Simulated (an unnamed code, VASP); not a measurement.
TaTiAlWC4 in VASP and in the unnamed code

```
CELL_PARAMETERS angstrom
-4.35434 4.34267 -0.00665
-4.35435 -0.00665 4.34110
0.02765 4.36368 4.36210
ATOMIC_POSITIONS crystal
C 0.75594 0.74996 0.74771
C 0.24714 0.75149 0.74792
C 0.75277 0.25258 0.74508
C 0.75268 0.74566 0.25178
C 0.24929 0.25869 0.74634
C 0.24920 0.75181 0.25301
C 0.75480 0.25289 0.25019
C 0.24602 0.25441 0.25040
Al 0.00094 0.00222 0.49906
Al 0.50096 0.50220 0.49905
Ti 0.50101 0.50217 0.99906
Ti 0.00099 0.50217 0.49907
Ta 0.50100 0.00220 0.99902
Ta 0.50101 0.00217 0.49903
W 0.00102 0.00215 0.99905
W 0.00098 0.50220 0.99908
```

Alike in both runs: functional PBE; k mesh 3 × 3 × 3; occupations gaussian, width 0.1 eV; no spin polarisation.

The unnamed code relaxed the structure, and its values are those at the end. VASP's run is a single point on that final structure, the one shown.

|  | VASP | unnamed code |
| --- | --- | --- |
| version | VASP 6.6.1 | unnamed code |
| potentials or method | VASP PAW PBE potentials, release 64 (C, Al, Ti_sv, Ta_pv, W_sv) | scalar-relativistic, plane waves, PAW |
| plane-wave cutoff (eV) | 520 | 420 |
| valence electrons in the cell | 112 | 116 |

|  | VASP | unnamed code | unnamed code less VASP |
| --- | --- | --- | --- |
| gap on the k mesh at the Fermi level (eV) | none | none | - |
| pressure (GPa) | 0.4 | 0.0 | -0.43 |
| rms of the force components (eV/Å) | 0.011 | 0.002 | -0.0090 |

A gap of «none» marks a metal or a gap that the smearing closes. VASP's potentials hold 112 valence electrons a cell and the unnamed code's 116, so a difference there can come from the potentials and not from the codes.

The k mesh is coarse, so the values compare programs but aren't converged. Neither program's run includes spin-orbit coupling.

How long it took:

|  | VASP | unnamed code |
| --- | --- | --- |
| wall time | not given | 16 s |
| run on | 1 core | 4 threads |
| processor | Intel Xeon 8259CL | Intel Xeon 6975P-C (Granite Rapids) |
| launch command | `mpirun -np 1 vasp_std > vasp.out` | `dft run input.yaml --threads 4 --pin off --max-ram 9216MiB --backend cpu --events-out ev --progress --plain --runs-dir out` |

Each time is that of a single run on a host shared with other jobs, which can slow it. The unnamed code's time covers its whole relaxation, of 6 steps. The unnamed code was a development build. These times show the scale of the cost.
